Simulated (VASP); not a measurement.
A run of VASP 6.6.1 is set up as follows.

Contents of INCAR:

```
PREC = Accurate ; ENCUT = 400
EDIFF = 1E-6 ; ISMEAR = -1
SIGMA = 0.05 ; LREAL = Auto
LASPH = True ; NELM = 120
ALGO = Normal ; ISIF = 2
LWAVE = False ; LCHARG = True
GGA = PS ; LELF = True
LVHAR = True ; NELECT = 254.0
ISYM = -1 ; NBANDS = 163
GGA_COMPAT = False
```

KPOINTS

```
explicit points
1
Reciprocal
  0.25000000   0.25000000   0.25000000 1
```

POSCAR

```
Si
1.0
   10.8655790000      0.0000000000      0.0000000000
    0.0000000000     10.8655790000      0.0000000000
    0.0000000000      0.0000000000     10.8655790000
Si
63
Direct
    0.9998660000      0.0001320000      0.0000240000
    0.9968780000      0.0027230000      0.5005010000
    0.9993010000      0.5022150000      0.9998720000
    0.9998810000      0.4990570000      0.5000660000
    0.5004170000      0.0024780000      0.9977250000
    0.4995960000      0.9987790000      0.4998550000
    0.4998600000      0.4989920000      0.0000990000
    0.1234970000      0.1287880000      0.1235940000
    0.1273260000      0.1271050000      0.6237530000
    0.1265130000      0.6239470000      0.1261580000
    0.1302300000      0.6249420000      0.6211130000
    0.6230320000      0.1283220000      0.1281080000
    0.6287260000      0.1178610000      0.6291130000
    0.6208390000      0.6249710000      0.1305360000
    0.6023100000      0.6005920000      0.5997530000
    0.2518560000      0.2543990000      0.0002380000
    0.2564850000      0.2533310000      0.5007590000
    0.2499750000      0.7485520000      0.9970610000
    0.2519900000      0.7504100000      0.4922490000
    0.7489450000      0.2514670000      0.0015730000
    0.7428030000      0.2524480000      0.5041990000
    0.7482950000      0.7469530000      0.0019320000
    0.7417100000      0.7433310000      0.5052320000
    0.3752450000      0.3780690000      0.1305950000
    0.4116890000      0.3812060000      0.5908080000
    0.3740220000      0.8762680000      0.1221450000
    0.3751050000      0.8719320000      0.6243150000
    0.8677070000      0.3782180000      0.1323440000
    0.8735210000      0.3759140000      0.6274260000
    0.8731340000      0.8751410000      0.1249450000
    0.8745580000      0.8703180000      0.6232680000
    0.2472170000      0.0003820000      0.2470250000
    0.2513000000      0.0002040000      0.7488510000
    0.2569900000      0.5101560000      0.2572520000
    0.2680450000      0.4981250000      0.7320910000
    0.7483620000      0.0007040000      0.2510470000
    0.7533390000      0.9932750000      0.7537110000
    0.7318970000      0.4988970000      0.2688390000
    0.7434880000      0.5059960000      0.7431490000
    0.3735150000      0.1232500000      0.3733150000
    0.3750070000      0.1294460000      0.8722840000
    0.3928410000      0.6147140000      0.3940290000
    0.3780150000      0.6244290000      0.8705930000
    0.8713470000      0.1298990000      0.3752640000
    0.8752890000      0.1258090000      0.8758640000
    0.8712790000      0.6250580000      0.3776990000
    0.8725270000      0.6229140000      0.8729040000
    0.9995000000      0.2541470000      0.2516700000
    0.0016710000      0.2509740000      0.7497780000
    0.9975260000      0.7488340000      0.2493810000
    0.0018360000      0.7467350000      0.7487930000
    0.5017700000      0.2553100000      0.2591390000
    0.5032240000      0.2519160000      0.7430580000
    0.4920790000      0.7497540000      0.2530250000
    0.5056480000      0.7418790000      0.7402550000
    0.1296150000      0.3780740000      0.3748230000
    0.1318520000      0.3781510000      0.8686280000
    0.1216370000      0.8770460000      0.3738860000
    0.1249160000      0.8749440000      0.8734660000
    0.5907170000      0.3847690000      0.4164940000
    0.6267320000      0.3762980000      0.8728870000
    0.6242260000      0.8723440000      0.3750800000
    0.6225160000      0.8699270000      0.8742210000
```

Potentials or basis: VASP PAW PBE potentials, release 64 (Si).

Command:

```bash
$ cat potpaw_PBE.64/Si/POTCAR > POTCAR
$ mpirun -np 1 vasp_std > vasp.out
```

Problem. Predict the largest force.

Solution. 0.052 eV/Å.

Forces on the atoms (eV/Å):
```
Si  -0.001 -0.002 -0.001
Si   0.006 -0.003 -0.001
Si   0.005 -0.029  0.004
Si  -0.005 -0.001 -0.001
Si   0.009 -0.002  0.002
Si   0.003  0.006 -0.001
Si   0.005  0.000 -0.001
Si   0.001  0.008  0.003
Si  -0.003  0.005 -0.007
Si  -0.007  0.006 -0.002
Si  -0.008 -0.007  0.004
Si  -0.009  0.001  0.003
Si   0.005  0.004 -0.005
Si   0.010 -0.008 -0.011
Si  -0.007  0.000 -0.010
Si  -0.003  0.006  0.002
Si   0.001  0.007  0.002
Si   0.004 -0.014  0.002
Si   0.007 -0.019  0.017
Si   0.002  0.001 -0.002
Si   0.003  0.009 -0.006
Si  -0.004 -0.004 -0.005
Si  -0.003 -0.010  0.007
Si   0.002  0.002  0.000
Si  -0.008  0.017  0.023
Si  -0.004  0.000  0.001
Si   0.002 -0.001  0.002
Si  -0.008  0.039 -0.008
Si  -0.007  0.008 -0.002
Si   0.003 -0.003 -0.002
Si  -0.006 -0.001 -0.011
Si  -0.002  0.002  0.002
Si  -0.003  0.001 -0.003
Si   0.003 -0.017  0.003
Si  -0.005 -0.023  0.001
Si  -0.001  0.002 -0.001
Si  -0.005  0.007  0.002
Si   0.006 -0.044  0.001
Si  -0.006 -0.004 -0.004
Si   0.001  0.000  0.003
Si   0.009  0.003 -0.005
Si   0.011  0.012 -0.003
Si   0.000 -0.001  0.006
Si  -0.005 -0.003  0.018
Si  -0.008  0.010 -0.008
Si   0.006 -0.006  0.002
Si  -0.003 -0.008 -0.001
Si   0.001  0.008  0.002
Si  -0.002  0.003  0.003
Si   0.001 -0.008  0.011
Si  -0.002 -0.006 -0.004
Si   0.006  0.014  0.002
Si  -0.007  0.003  0.010
Si   0.009 -0.013  0.003
Si   0.009 -0.005  0.004
Si  -0.002  0.004  0.005
Si  -0.002  0.026 -0.010
Si   0.001 -0.008  0.000
Si  -0.003 -0.001  0.003
Si   0.005  0.034 -0.039
Si   0.006  0.007 -0.002
Si   0.005  0.003  0.004
Si  -0.006 -0.003 -0.001
```

Caveat: the cell carries a net charge on a neutralising background, which shifts energy and pressure; the PAW data sets were made with another functional, which shifts forces and pressure a little.

Time and hardware: the PBEsol single point behind this (63 atoms in its input) took 5.3 min (wall time) on one MPI rank of Intel Xeon 8259CL. The host was shared, so the time is rough.
